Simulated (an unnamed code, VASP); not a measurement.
Mg5ZnO6: VASP beside the unnamed code

```xyz
12
Lattice="3.0185 0.0000 0.0000 0.0000 3.0185 0.0000 0.0000 0.0000 12.7997" Properties=species:S:1:pos:R:3 pbc="T T T"
Mg    0.0000    0.0000    8.5192
Mg    1.5092    1.5092    6.3999
Mg    0.0000    0.0000    4.2805
Mg    1.5092    1.5092    2.1346
Mg    1.5092    1.5092   10.6651
Zn    0.0000    0.0000    0.0000
O     0.0000    0.0000    6.3999
O     1.5092    1.5092    4.2754
O     0.0000    0.0000    2.1639
O     1.5092    1.5092    0.0000
O     0.0000    0.0000   10.6359
O     1.5092    1.5092    8.5243
```

Alike in both runs: functional PBE; k mesh 8 × 8 × 2; no spin polarisation.

The unnamed code relaxed the structure, and its values are those at the end. VASP's run is a single point on that final structure, the one shown.

|  | VASP | unnamed code |
| --- | --- | --- |
| version | VASP 6.6.1 | unnamed code |
| potentials or method | VASP PAW PBE potentials, release 64 (Mg, Zn, O) | scalar-relativistic, plane waves, PAW |
| plane-wave cutoff (eV) | 600 | 420 |
| occupations | gaussian, width 0.01 eV | fixed |
| valence electrons in the cell | 58 | 98 |

The unnamed code gave:

- gap on the k mesh at the Fermi level (eV): 2.68
- least direct gap on the mesh (eV): 3.47
- pressure (GPa): 0.0
- rms of the force components (eV/Å): 0.000

Q: What did VASP give for the same quantities?

A: gap on the k mesh at the Fermi level (eV): 2.65; least direct gap on the mesh (eV): 3.46; pressure (GPa): -0.7; rms of the force components (eV/Å): 0.009.

VASP's potentials hold 58 valence electrons a cell and the unnamed code's 98, so a difference there can come from the potentials and not from the codes.

Cost of the runs:

- unnamed code: 137 s of wall time on 1 thread of an Intel Xeon at 2.5 GHz (Skylake/Cascade Lake), started by `dft run input.yaml --threads 1 --pin off --max-ram 2560MiB --backend cpu --events-out ev --progress --plain --runs-dir out`.

Each time is that of a single run on a shared host, so it is rough. The unnamed code's time covers its whole relaxation, of 4 steps. The unnamed code was a development build. These times show the scale of the cost.
